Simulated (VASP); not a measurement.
Set up this calculation in VASP 6.6.1, as the native input.

```yaml
Task: single point
Functional: PBE
Potentials_or_basis: VASP PAW PBE potentials, release 64 (Mg, O)
Cutoff: 520 eV
k_mesh: 7 × 7 × 2
Occupations: gaussian, width 0.05 eV
Spin: no spin polarisation
Dipole_correction: no
Further_INCAR_settings: ALGO = Normal; EDIFF = 1e-06; NBANDS = 36
```

The structure of MgO lies in POSCAR:

```
MgO
1.0
   -3.5213164963      0.0000000000      0.0000000000
   -1.7606582481     -3.0495495406      0.0000000000
   -2.7877088929     -2.2871621555     12.7181472718
Mg O
6 6
Direct
    0.6319375000      0.6041541667      0.0833500000
    0.4930486111      0.3541541667      0.4166833333
    0.3541597222      0.1041541667      0.7500166667
   -0.0486180556     -0.3541791667      0.9166833333
    0.2291597222      0.1458208333      0.2500166667
    0.0902708333     -0.1041791667      0.5833500000
    0.2847152778     -0.0208458333      0.9166833333
    0.5624930556      0.4791541667      0.2500166667
    0.4236041667      0.2291541667      0.5833500000
    0.2986041667      0.2708208333      0.0833500000
    0.1597152778      0.0208208333      0.4166833333
    0.0208263889     -0.2291791667      0.7500166667
```

This cell differs from its parent crystal: the part above a cut slid along it.

One way to write it, as run:

INCAR

```
SYSTEM = MgO
PREC = Accurate
ENCUT = 520
EDIFF = 1E-6
ISMEAR = 0
SIGMA = 0.05
LREAL = .False.
LASPH = .True.
NELM = 100
ALGO = Normal
ISIF = 2
LWAVE = .False.
LCHARG = .True.
GGA = PE
LELF = .True.
LVHAR = .True.
NBANDS = 36
```

KPOINTS

```
regular mesh
0
Gamma
  7 7 2
  0 0 0
```

Potentials or basis: VASP PAW PBE potentials, release 64 (Mg, O).

Launch:

```console
$ cat potpaw_PBE.64/Mg/POTCAR potpaw_PBE.64/O/POTCAR > POTCAR
$ mpirun -np 1 vasp_std > vasp.out
```

Results of the run:

| Quantity | Value |
| --- | --- |
| Pressure | -0.1 GPa |
| Largest force | 3.414 eV/Å |
| Band gap on the k mesh | 2.76 eV |

Caveat: the cell differs from its parent crystal (the part above a cut slid along it); the stress differs along the axes, from -4 to 7 GPa; forces of over 1 eV/Å act on the atoms, so gaps and moduli don't describe the material at rest.

Run time: 2.7 min on 1 thread of Intel(R) Xeon(R) 6975P-C (Granite Rapids), with other jobs on the host, peak memory 0.36 GiB.
